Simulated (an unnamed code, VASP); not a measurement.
**CsAg2: VASP beside the unnamed code**

```
Cs Ag
1.0
     4.84963    0.00306    0.00897
    -2.42217    4.20147    0.00321
     0.01955    0.01914   10.91390
Cs Ag
2 4
Cartesian
  -2.4179 4.2079 2.7311
  -2.4132 4.2157 8.1890
  0.0026 2.8034 0.0058
  0.0122 2.8106 5.4615
  2.4379 1.4100 5.4633
  2.4477 1.4218 10.9219
```

Change from the starting cell: cell x2, atoms moved at random (sigma 0.05 Å) and cell strained at random (1.5 %), then relaxed without symmetry.

Alike in both runs: functional PBE; k mesh 6 × 6 × 2; occupations gaussian, width 0.2 eV; no spin polarisation.

The unnamed code relaxed the structure, and its values are those at the end. VASP's run is a single point on that final structure, the one shown.

|  | VASP | unnamed code |
| --- | --- | --- |
| version | VASP 6.6.1 | unnamed code |
| potentials or method | VASP PAW PBE potentials, release 64 (Cs_sv, Ag), cutoff 520 eV | scalar-relativistic, plane waves, PAW |
| valence electrons in the cell | 62 | 94 |

|  | VASP | unnamed code | unnamed code less VASP |
| --- | --- | --- | --- |
| gap on the k mesh at the Fermi level (eV) | none | none | - |
| pressure (GPa) | 0.0 | 0.0 | 0.00 |

A gap of «none» marks a metal or a gap that the smearing closes. VASP's potentials hold 62 valence electrons a cell and the unnamed code's 94, so a difference there can come from the potentials and not from the codes.

Neither program's run includes spin-orbit coupling.

Time and hardware:

- unnamed code: 187 s of wall time on 1 thread of an Arm Neoverse V1, started by `dft run input.yaml --threads 1 --pin off --max-ram 2048MiB --backend cpu --events-out ev --progress --plain --runs-dir out`.

Each time is that of a single run on a host shared with other jobs, which can slow it. The unnamed code's time covers its whole relaxation, of 4 steps. The unnamed code was a development build. These times show the scale of the cost.
